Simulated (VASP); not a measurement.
# Sn8O16F (a cell with a defect) in VASP: a series of runs

The runs below take Sn8O16F (a cell with a defect) through relaxation of the atoms, with PBE.

Everything below comes from runs of VASP 6.6.1. Logs are shortened: lines on timing, memory, paths and dates and some standing lists are left out, and cuts for length are marked.

### Step 1. The cell of the first run

The cell holds a defect, 25 atoms: a = 6.827 Å, b = 6.827 Å, c = 6.476 Å, α = 90.00°, β = 90.00°, γ = 90.00°.

### Step 2. Relaxation of the atoms, PBE

File INCAR:

```
  PREC = Accurate
  ENCUT = 520
  EDIFF = 1E-7
  ISMEAR = -1
  SIGMA = 0.01
  LREAL = Auto
  LASPH = True
  NELM = 120
  ALGO = Normal
  ISIF = 2
  LWAVE = False
  LCHARG = False
  GGA = PE
  IBRION = 2
  NSW = 90
  EDIFFG = -0.02
  NELECT = 216.0
  GGA_COMPAT = False
  NELMIN = 4
  ISYM = -1
```

File KPOINTS:

```
explicit points
1
Reciprocal
  0.25000000   0.25000000   0.25000000 1
```

File POSCAR:

```
Sn8O16F
1.0
    4.8274600300      4.8274600300      0.0000000000
   -4.8274600300      4.8274600300      0.0000000000
    0.0000000000      0.0000000000      6.4759066800
Sn O F
8 16 1
Direct
    0.0000000000      0.5000000000      0.2500000000
    0.5000000000      0.0000000000      0.2500000000
    0.0000000000      0.0000000000      0.0000000000
    0.5000000000      0.5000000000      0.0000000000
    0.0000000000      0.5000000000      0.7500000000
    0.5000000000      0.0000000000      0.7500000000
    0.0000000000      0.0000000000      0.5000000000
    0.5000000000      0.5000000000      0.5000000000
    0.0000000000      0.8065971000      0.2500000000
    0.5000000000      0.3065971000      0.2500000000
    0.0000000000      0.1934029000      0.2500000000
    0.5000000000      0.6934029000      0.2500000000
    0.3065971000      0.0000000000      0.0000000000
    0.8065971000      0.5000000000      0.0000000000
    0.1934029000      0.5000000000      0.0000000000
    0.6934029000      0.0000000000      0.0000000000
    0.0000000000      0.8065971000      0.7500000000
    0.5000000000      0.3065971000      0.7500000000
    0.0000000000      0.1934029000      0.7500000000
    0.5000000000      0.6934029000      0.7500000000
    0.3065971000      0.0000000000      0.5000000000
    0.8065971000      0.5000000000      0.5000000000
    0.1934029000      0.5000000000      0.5000000000
    0.6934029000      0.0000000000      0.5000000000
    0.2500000000      0.2500000000      0.1250000000
```

Potentials or basis: VASP PAW PBE potentials, release 64 (Sn_d, O, F).

Run with:

```console
$ cat potpaw_PBE.64/Sn_d/POTCAR potpaw_PBE.64/O/POTCAR potpaw_PBE.64/F/POTCAR > POTCAR
$ mpirun -np 1 vasp_std > vasp.out
```

OUTCAR:

```text
PREC = Accurate
   ENCUT = 520
   EDIFF = 1E-7
   ISMEAR = -1
   LREAL = Auto
   LASPH = True
   NELM = 120
   ISIF = 2
   GGA = PE
   IBRION = 2
   NSW = 90
   EDIFFG = -0.02
   NELECT = 216.0
   NELMIN = 4
   ISYM = -1

 ion  position               nearest neighbor table
   1  0.000  0.500  0.250-  14 2.09  15 2.09  22 2.09  23 2.09   9 2.09  11 2.09  25 2.55   5 3.24
                             5 3.24
   2  0.500  0.000  0.250-  13 2.09  16 2.09  21 2.09  24 2.09  10 2.09  12 2.09  25 2.55   6 3.24
                             6 3.24
   3  0.000  0.000  0.000-   9 2.09  11 2.09  17 2.09  19 2.09  13 2.09  16 2.09  25 2.55   7 3.24
                             7 3.24
   4  0.500  0.500  0.000-  10 2.09  12 2.09  18 2.09  20 2.09  14 2.09  15 2.09  25 2.55   8 3.24
                             8 3.24
   5  0.000  0.500  0.750-  14 2.09  15 2.09  22 2.09  23 2.09  17 2.09  19 2.09   1 3.24   1 3.24

   6  0.500  0.000  0.750-  13 2.09  16 2.09  21 2.09  24 2.09  18 2.09  20 2.09   2 3.24   2 3.24

   7  0.000  0.000  0.500-   9 2.09  11 2.09  17 2.09  19 2.09  21 2.09  24 2.09   3 3.24   3 3.24

   8  0.500  0.500  0.500-  10 2.09  12 2.09  18 2.09  20 2.09  22 2.09  23 2.09   4 3.24   4 3.24

   9  0.000  0.807  0.250-   3 2.09   7 2.09   1 2.09
  10  0.500  0.307  0.250-  25 1.93   8 2.09   4 2.09   2 2.09
  11  0.000  0.193  0.250-  25 1.93   7 2.09   3 2.09   1 2.09
  12  0.500  0.693  0.250-   4 2.09   8 2.09   2 2.09
  13  0.307  0.000  0.000-  25 1.93   6 2.09   2 2.09   3 2.09
  14  0.807  0.500  0.000-   1 2.09   5 2.09   4 2.09
  15  0.193  0.500  0.000-  25 1.93   5 2.09   1 2.09   4 2.09
  16  0.693  0.000  0.000-   2 2.09   6 2.09   3 2.09
  17  0.000  0.807  0.750-   3 2.09   7 2.09   5 2.09
  18  0.500  0.307  0.750-   4 2.09   8 2.09   6 2.09
  19  0.000  0.193  0.750-   3 2.09   7 2.09   5 2.09
  20  0.500  0.693  0.750-   4 2.09   8 2.09   6 2.09
  21  0.307  0.000  0.500-   2 2.09   6 2.09   7 2.09
  22  0.807  0.500  0.500-   1 2.09   5 2.09   8 2.09
  23  0.193  0.500  0.500-   1 2.09   5 2.09   8 2.09
  24  0.693  0.000  0.500-   2 2.09   6 2.09   7 2.09
  25  0.250  0.250  0.125-  10 1.93  11 1.93  13 1.93  15 1.93   1 2.55   2 2.55   3 2.55   4 2.55

IMPORTANT INFORMATION: All symmetrisations will be switched off!
NOSYMM: (Re-)initialisation of all symmetry stuff for point group C_1.

----------------------------------------------------------------------------------------

                                     Primitive cell

  volume of cell :     301.8339

  direct lattice vectors                    reciprocal lattice vectors
     4.827460030  4.827460030  0.000000000     0.103574136  0.103574136  0.000000000
    -4.827460030  4.827460030  0.000000000    -0.103574136  0.103574136  0.000000000
     0.000000000  0.000000000  6.475906680     0.000000000  0.000000000  0.154418532

  length of vectors
     6.827059446  6.827059446  6.475906680     0.146475947  0.146475947  0.154418532

  position of ions in fractional coordinates (direct lattice)
     0.000000000  0.500000000  0.250000000
     0.500000000  0.000000000  0.250000000
     0.000000000  0.000000000  0.000000000
     0.500000000  0.500000000  0.000000000
     0.000000000  0.500000000  0.750000000
     0.500000000  0.000000000  0.750000000
[... 17 lines left out ...]
     0.693402900  0.000000000  0.500000000
     0.250000000  0.250000000  0.125000000

  ion indices of the primitive-cell ions
   primitive index   ion index
                 1           1
                 2           2
                 3           3
                 4           4
                 5           5
                 6           6
[... 17 lines left out ...]
                24          24
                25          25

----------------------------------------------------------------------------------------

 KPOINTS: explicit points

Read explicit list of k-points.

 Found      1 k-points:

 Following reciprocal coordinates:
            Coordinates               Weight
  0.250000  0.250000  0.250000      1.000000
[... 36 lines left out ...]
   LRPA    =     F    only Hartree local field effects (RPA)
 conjugate gradient relaxation of ions
 non-spin polarized calculation
  energy-cutoff  :      520.00
  volume of cell :      301.83
 maximum number of plane-waves:      8114
 NGX is ok and might be reduce to    50

--------------------------------------- Ionic step        1  -------------------------------------------

 number of electron     216.0000096 magnetization

 Free energy of the ion-electron system (eV)
  ---------------------------------------------------
  ext. energy  EPLUGINS =         0.00000000
  ---------------------------------------------------
  free energy    TOTEN  =      -139.25088374 eV

  energy without entropy =     -139.25088374  energy(sigma->0) =     -139.25088374

------------------------ aborting loop because EDIFF is reached ----------------------------------------

  FORCE on cell =-STRESS in cart. coord.  units (eV):
  Direction    XX          YY          ZZ          XY          YZ          ZX
  --------------------------------------------------------------------------------------
  -------------------------------------------------------------------------------------
  Total       31.6833975     30.7907687     23.9368701     -1.2730728     -1.3796154      0.1662713
  in kB      168.1800114    163.4418100    127.0603344     -6.7576525     -7.3231959      0.8825917
  external PRESSURE =     152.8940519 kB  Pullay stress =       0.0000000 kB
[... 158 lines left out ...]
  FREE ENERGIE OF THE ION-ELECTRON SYSTEM (eV)
  ---------------------------------------------------
  free  energy   TOTEN  =      -142.5441809582 eV

  energy  without entropy=     -142.5441809582  energy(sigma->0) =     -142.54418096

[... ionic steps 4 to 70 ...]

--------------------------------------- Ionic step       71  -------------------------------------------

 number of electron     216.0000048 magnetization

------------------------ aborting loop because EDIFF is reached ----------------------------------------

  FORCE on cell =-STRESS in cart. coord.  units (eV):
  Direction    XX          YY          ZZ          XY          YZ          ZX
  --------------------------------------------------------------------------------------
  -------------------------------------------------------------------------------------
  Total       17.6805760     17.5455569     16.2955454     -0.0786437     -3.2166424      0.0510967
  in kB       93.8510293     93.1343289     86.4990885     -0.4174521    -17.0743983      0.2712284
  external PRESSURE =      91.1614822 kB  Pullay stress =       0.0000000 kB
[... 103 lines left out ...]
  energy  without entropy=     -143.5880845432  energy(sigma->0) =     -143.58808454

--------------------------------------- Ionic step       73  -------------------------------------------

 number of electron     216.0000056 magnetization

 Free energy of the ion-electron system (eV)
  ---------------------------------------------------
  ext. energy  EPLUGINS =         0.00000000
  ---------------------------------------------------
  free energy    TOTEN  =      -143.58827925 eV

  energy without entropy =     -143.58827925  energy(sigma->0) =     -143.58827925

 E-fermi :   6.2292     XC(G=0): -11.2124

 val. band max:        5.9076330595   @ k =   0.2500   0.2500   0.2500
 cond. band min:       8.3434654192   @ k =   0.2500   0.2500   0.2500
 fundamental gap:      2.4358323598
 Fermi energy:         6.2291546989

 k-point     1 :       0.2500    0.2500    0.2500
  band No.  band energies     occupation
      1     -15.9587      2.00000
      2     -15.2433      2.00000
      3     -15.2039      2.00000
      4     -15.1566      2.00000
      5     -15.1409      2.00000
      6     -15.0504      2.00000
[... 112 lines left out ...]
    119      13.1826      0.00000
    120      13.3715      0.00000
 [bands above 120 left out]

------------------------ aborting loop because EDIFF is reached ----------------------------------------

  FORCE on cell =-STRESS in cart. coord.  units (eV):
  Direction    XX          YY          ZZ          XY          YZ          ZX
  --------------------------------------------------------------------------------------
  -------------------------------------------------------------------------------------
  Total       17.6875330     17.5756006     16.3017632     -0.0544430     -3.2331693     -0.0099391
  in kB       93.8879584     93.2938050     86.5320938     -0.2889910    -17.1621257     -0.0527584
  external PRESSURE =      91.2379524 kB  Pullay stress =       0.0000000 kB
[... 40 lines left out ...]
  FREE ENERGIE OF THE ION-ELECTRON SYSTEM (eV)
  ---------------------------------------------------
  free  energy   TOTEN  =      -143.5882792488 eV

  energy  without entropy=     -143.5882792488  energy(sigma->0) =     -143.58827925

 reached required accuracy - stopping structural energy minimisation
```

It took 66 min on 1 thread of Intel Xeon Platinum 8488C (Sapphire Rapids), shared host; peak memory 0.4 GiB.

What came out:

| Property | Result |
| --- | --- |
| Free energy | -143.5883 eV |
| Energy gained by relaxing | 173.5 meV/atom |
| Ionic steps | 73 |
| Largest force after relaxing | 0.020 eV/Å |

Forces on the atoms (eV/Å):
```
Sn   0.010 -0.011  0.002
Sn  -0.016  0.000  0.004
Sn  -0.006  0.011  0.012
Sn  -0.001 -0.011 -0.016
Sn   0.005  0.002  0.000
Sn   0.003 -0.006 -0.005
Sn  -0.010  0.011 -0.005
Sn   0.004 -0.010  0.006
O   -0.002  0.003  0.000
O   -0.011  0.005  0.002
O   -0.004  0.007  0.000
O   -0.003  0.007 -0.006
O    0.005 -0.012 -0.012
O   -0.007  0.005  0.000
O   -0.003  0.000  0.001
O    0.006  0.004 -0.002
O    0.001 -0.001  0.007
O   -0.004 -0.010 -0.001
O    0.003 -0.004 -0.002
O    0.001 -0.009  0.011
O    0.001  0.008  0.007
O   -0.001  0.014  0.006
O    0.009 -0.011  0.007
O    0.009 -0.003 -0.012
F    0.009  0.012 -0.003
```

The path:
```
step  energy change (eV)  largest force (eV/Å)  pressure (GPa)
   1              0.0000                5.5801           15.29
   3             -3.2933                2.8053           11.56
   5             -4.0705                1.0483            9.77
   7             -4.2181                0.3657            9.16
   9             -4.2710                0.2984            8.92
  11             -4.2994                0.2293            8.93
  13             -4.3076                0.1679            8.92
  15             -4.3122                0.1151            8.89
  17             -4.3160                0.1083            8.86
  19             -4.3180                0.0532            8.86
  21             -4.3189                0.0510            8.88
  23             -4.3193                0.0327            8.88
  25             -4.3196                0.0214            8.88
  27             -4.3199                0.0268            8.86
  29             -4.3203                0.0316            8.87
  31             -4.3204                0.0384            8.88
  33             -4.3208                0.0396            8.89
  35             -4.3210                0.0476            8.90
  37             -4.3220                0.0401            8.90
  39             -4.3219                0.2328            8.96
  41             -4.3236                0.1221            8.93
  43             -4.3252                0.0831            8.96
  45             -4.3269                0.0684            8.96
  47             -4.3271                0.0924            8.96
  49             -4.3289                0.0604            8.98
  51             -4.3290                0.0748            8.99
  53             -4.3306                0.0660            9.01
  55             -4.3319                0.0681            9.02
  57             -4.3332                0.0554            9.04
  59             -4.3339                0.0403            9.05
  61             -4.3347                0.0307            9.07
  63             -4.3354                0.0345            9.08
  65             -4.3359                0.0318            9.08
  67             -4.3363                0.0336            9.09
  69             -4.3368                0.0259            9.10
  71             -4.3372                0.0224            9.12
  73             -4.3374                0.0197            9.12
```

Final structure:
```
Sn O F
1.0
     4.82746    4.82746    0.00000
    -4.82746    4.82746    0.00000
     0.00000    0.00000    6.47591
Sn O F
8 16 1
Direct
  0.01119 0.49057 0.24136
  0.50268 0.99940 0.24615
  0.00796 0.01130 0.01172
  0.49917 0.49922 0.00245
  0.00703 0.51035 0.74677
  0.49692 0.99125 0.74928
  0.99208 0.00189 0.50491
  0.51256 0.49450 0.50089
  0.00126 0.80747 0.25528
  0.53731 0.30611 0.25390
  0.92196 0.18987 0.27168
  0.50875 0.68985 0.25428
  0.31444 0.94575 0.99438
  0.81205 0.50122 0.99582
  0.19806 0.56708 0.98582
  0.69512 0.99530 0.99528
  0.99375 0.81699 0.75157
  0.49783 0.30071 0.75464
  0.00351 0.20039 0.75436
  0.51379 0.68483 0.74518
  0.30228 0.00544 0.49487
  0.81758 0.51013 0.50018
  0.20288 0.49478 0.49436
  0.68435 0.98442 0.50539
  0.21548 0.25120 0.11451
```

Caveat: the cell carries a net charge on a neutralising background, which shifts energy and pressure; the cell is charged against a uniform background, so pressure and absolute levels hang on convention; spin-orbit coupling is left out, which moves the levels of the heavy elements.

### Step 3. Relaxation of the atoms, PBE

File INCAR:

```
PREC = Accurate
ENCUT = 520
EDIFF = 1E-7
ISMEAR = -1
SIGMA = 0.01
LREAL = Auto
LASPH = T
NELM = 120
ALGO = Normal
ISIF = 2
LWAVE = F
LCHARG = F
GGA = PE
IBRION = 2
NSW = 90
EDIFFG = -0.02
NELECT = 216.0
GGA_COMPAT = F
NELMIN = 4
ISYM = -1
```

KPOINTS is that of step 2.

File POSCAR:

```
Sn8O16F
1.0
    4.8274600300      4.8274600300      0.0000000000
   -4.8274600300      4.8274600300      0.0000000000
    0.0000000000      0.0000000000      6.4759066800
Sn O F
8 16 1
Direct
    0.0000000000      0.5000000000      0.2500000000
    0.5000000000      0.0000000000      0.2500000000
    0.0000000000      0.0000000000      0.0000000000
    0.5000000000      0.5000000000      0.0000000000
    0.0000000000      0.5000000000      0.7500000000
    0.5000000000      0.0000000000      0.7500000000
   -0.0107375400      0.0032414800      0.5050216300
    0.5093361400      0.4951737500      0.5010541300
   -0.0009936200      0.8092507000      0.2553434400
    0.5000000000      0.3065971000      0.2500000000
    0.0000000000      0.1934029000      0.2500000000
    0.5051838600      0.6904056000      0.2543115200
    0.3065971000      0.0000000000      0.0000000000
    0.8091086100      0.5027594800     -0.0037403400
    0.1934029000      0.5000000000      0.0000000000
    0.6921737800     -0.0037929200     -0.0044358700
   -0.0090523000      0.8185259500      0.7518106600
    0.5000000000      0.3065971000      0.7500000000
    0.0000000000      0.1934029000      0.7500000000
    0.5100193700      0.6853628600      0.7453431700
    0.2996257600      0.0066205300      0.4952157600
    0.8145370800      0.5125116800      0.5003484500
    0.1995051100      0.4948854300      0.4945042800
    0.6812937700     -0.0149445300      0.5052231500
    0.2500000000      0.2500000000     -0.1250000000
```

Potentials or basis: VASP PAW PBE potentials, release 64 (Sn_d, O, F).

Run with:

```console
$ cat potpaw_PBE.64/Sn_d/POTCAR potpaw_PBE.64/O/POTCAR potpaw_PBE.64/F/POTCAR > POTCAR
$ mpirun -np 1 vasp_std > vasp.out
```

It took 23 min on 1 thread of Intel Xeon Platinum 8488C (Sapphire Rapids), shared host; peak memory 0.41 GiB.

The run converged. Its results:

| Quantity | Value |
| --- | --- |
| Free energy | -143.5705 eV |
| Energy gained by relaxing | 183.9 meV/atom |
| Ionic steps | 22 |
| Largest force after relaxing | 0.019 eV/Å |

Forces in eV/Å, atoms in the order of the input:
```
Sn   0.001  0.019 -0.002
Sn  -0.004 -0.016  0.005
Sn   0.007  0.005  0.013
Sn  -0.005 -0.010  0.011
Sn  -0.013 -0.001 -0.001
Sn  -0.006  0.005 -0.001
Sn   0.002  0.001  0.007
Sn  -0.004 -0.003 -0.004
O    0.003 -0.006  0.008
O    0.008  0.008  0.003
O   -0.015 -0.008  0.008
O   -0.002  0.003  0.004
O    0.003 -0.017  0.005
O   -0.010 -0.003 -0.001
O    0.005 -0.001 -0.005
O    0.011  0.012 -0.006
O   -0.006 -0.004 -0.012
O    0.011  0.001 -0.005
O    0.003  0.012 -0.003
O    0.000  0.005 -0.009
O    0.000 -0.010 -0.006
O   -0.005  0.002 -0.010
O   -0.007  0.003 -0.003
O    0.007  0.003 -0.001
F    0.016  0.001  0.005
```

Step by step:
| step | energy change (eV) | largest force (eV/Å) | pressure (GPa) |
| --- | --- | --- | --- |
| 1 | 0.0000 | 5.6316 | 15.86 |
| 2 | -3.4569 | 2.9759 | 11.57 |
| 3 | -3.4730 | 3.3525 | 11.54 |
| 4 | -4.2697 | 2.7676 | 9.37 |
| 5 | -4.3823 | 1.3546 | 9.53 |
| 6 | -4.5191 | 0.6888 | 9.02 |
| 7 | -4.5270 | 0.3976 | 9.07 |
| 8 | -4.5672 | 0.2089 | 8.96 |
| 9 | -4.5699 | 0.2331 | 8.95 |
| 10 | -4.5851 | 0.1460 | 8.96 |
| 11 | -4.5872 | 0.2527 | 8.97 |
| 12 | -4.5925 | 0.1658 | 8.95 |
| 13 | -4.5927 | 0.1086 | 8.95 |
| 14 | -4.5951 | 0.0452 | 8.90 |
| 15 | -4.5952 | 0.0598 | 8.89 |
| 16 | -4.5964 | 0.0458 | 8.87 |
| 17 | -4.5966 | 0.0633 | 8.86 |
| 18 | -4.5975 | 0.0288 | 8.87 |
| 19 | -4.5975 | 0.0305 | 8.87 |
| 20 | -4.5980 | 0.0261 | 8.88 |
| 21 | -4.5980 | 0.0355 | 8.88 |
| 22 | -4.5983 | 0.0192 | 8.88 |

Final structure:
```
Sn O F
1.0
     4.82746    4.82746    0.00000
    -4.82746    4.82746    0.00000
     0.00000    0.00000    6.47591
Sn O F
8 16 1
Direct
  0.00266 0.50974 0.25266
  0.49725 0.99044 0.25320
  0.00566 0.00614 0.99286
  0.49423 0.49379 0.99225
  0.00631 0.49452 0.75674
  0.49214 0.00610 0.75801
  0.99004 0.00331 0.49713
  0.50979 0.49680 0.49694
  0.98887 0.81635 0.25139
  0.49695 0.30020 0.24481
  0.00380 0.20000 0.24477
  0.51098 0.68368 0.25121
  0.30836 0.93829 0.01355
  0.80810 0.50265 0.00403
  0.19081 0.55874 0.01128
  0.69139 0.99621 0.00415
  0.99903 0.80830 0.74542
  0.56070 0.30914 0.73766
  0.94075 0.19157 0.73829
  0.50067 0.69197 0.74507
  0.29983 0.00651 0.50472
  0.81644 0.51364 0.49923
  0.19987 0.49431 0.50424
  0.68351 0.98930 0.49970
  0.25186 0.24830 0.87569
```

Levels at points of the mesh, in eV from the Fermi level:
| k point | band 104 | band 105 | band 106 | band 107 | band 108 | band 109 | band 110 | band 111 | band 112 | band 113 |
| --- | --- | --- | --- | --- | --- | --- | --- | --- | --- | --- |
| (0.25, 0.25, 0.25) | -0.94 | -0.86 | -0.58 | -0.32 | -0.25 | 2.25 | 3.82 | 3.87 | 4.29 | 4.55 |

Caveat: the cell carries a net charge on a neutralising background, which shifts energy and pressure; the cell is charged against a uniform background, so pressure and absolute levels hang on convention; spin-orbit coupling is left out, which moves the levels of the heavy elements.
